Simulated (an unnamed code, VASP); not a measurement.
# Two plane-wave programs on YTi

```
CELL_PARAMETERS angstrom
6.39313 0.00000 0.00000
-3.19656 5.53661 0.00000
0.00000 0.00000 4.90463
ATOMIC_POSITIONS crystal
Y 0.50000 0.00000 0.00000
Y 0.50000 0.50000 0.00000
Y 0.00000 0.50000 0.00000
Ti 0.00000 0.00000 0.00000
Ti 0.33333 0.66667 0.50000
Ti 0.66667 0.33333 0.50000
```

Alike in both runs: functional PBE; k mesh 6 × 6 × 4; occupations gaussian, width 0.1 eV; no spin polarisation.

The unnamed code relaxed the structure, and its values are those at the end. VASP's run is a single point on that final structure, the one shown.

```csv
,VASP,unnamed code
version,VASP 6.6.1,unnamed code
potentials or method,"VASP PAW PBE potentials, release 64 (Y_sv, Ti_sv)","scalar-relativistic, plane waves, PAW"
plane-wave cutoff (eV),550,420
valence electrons in the cell,69,69
```

VASP gave:

| Item | Value |
| --- | --- |
| gap on the k mesh at the Fermi level (eV) | none |
| pressure (GPa) | 0.1 |

Estimate the unnamed code's values.

gap on the k mesh at the Fermi level (eV): none; pressure (GPa): 0.2.

A gap of «none» marks a metal or a gap that the smearing closes.

How long it took:

|  | unnamed code | VASP |
| --- | --- | --- |
| wall time | 76 s | not given |
| run on | 1 thread | 4 cores (one MPI rank each) |
| processor | Arm Neoverse V1 | Intel Xeon Platinum 8259CL (Skylake/Cascade Lake) |
| launch command | `dft run input.yaml --threads 1 --pin off --max-ram 2560MiB --backend cpu --events-out ev --progress --plain --runs-dir out` | `mpirun -np 4 vasp_std > vasp.out` |

Each time is that of a single run on a host shared with other jobs, which can slow it. The unnamed code's time covers its whole relaxation, of 8 steps. The unnamed code was a development build. These times show the scale of the cost.
